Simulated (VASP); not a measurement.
A run of VASP 6.6.1:

File INCAR:

```
PREC = Accurate
ENCUT = 400
EDIFF = 1E-6
ISMEAR = -1
SIGMA = 0.05
LREAL = F
LASPH = T
NELM = 120
ALGO = Normal
ISIF = 2
LWAVE = F
LCHARG = F
GGA = PE
IVDW = 12
NBANDS = 67
GGA_COMPAT = F
NELMDL = -8
```

Contents of KPOINTS:

```
regular mesh
0
Gamma
  3 3 1
```

File POSCAR:

```
W4Se9
1.0
    6.6400000000      0.0000000000      0.0000000000
   -3.3200000000      5.7504090000      0.0000000000
    0.0000000000      0.0000000000     16.1500000000
W Se
4 9
Direct
    0.0260275416      0.0148559868      0.1569583901
    0.0260074678      0.5052571043      0.1553423529
    0.5210234150      0.0093064685      0.1567142415
    0.5222117953      0.5076699762      0.1574563467
    0.3550145269      0.1761516442      0.2614068731
    0.3558805561      0.1777376183      0.0527225387
    0.3548762694      0.6745188038      0.2596493498
    0.3580082848      0.6758364492      0.0525330031
    0.8542490246      0.1762248564      0.2606165325
    0.8528173420      0.1729416116      0.0520619195
    0.8714935254      0.6800316291      0.2596164706
    0.8570984352      0.6768315089      0.0549383282
    0.0362383798      0.7056430247      0.3899524458
```

Potentials or basis: VASP PAW PBE potentials, release 64 (W_sv, Se).

Launch:

```console
$ cat potpaw_PBE.64/W_sv/POTCAR potpaw_PBE.64/Se/POTCAR > POTCAR
$ mpirun -np 1 vasp_std > vasp.out
```

Hardware: 1 thread of Intel Xeon 6975P-C (shared host).

**Question.** Estimate the wall time of this run.

**Answer.** Wall time 8.3 min on 1 thread of Intel Xeon 6975P-C, on a shared host, peak memory 0.58 GiB. Counts: scf iterations 28, k points 5.
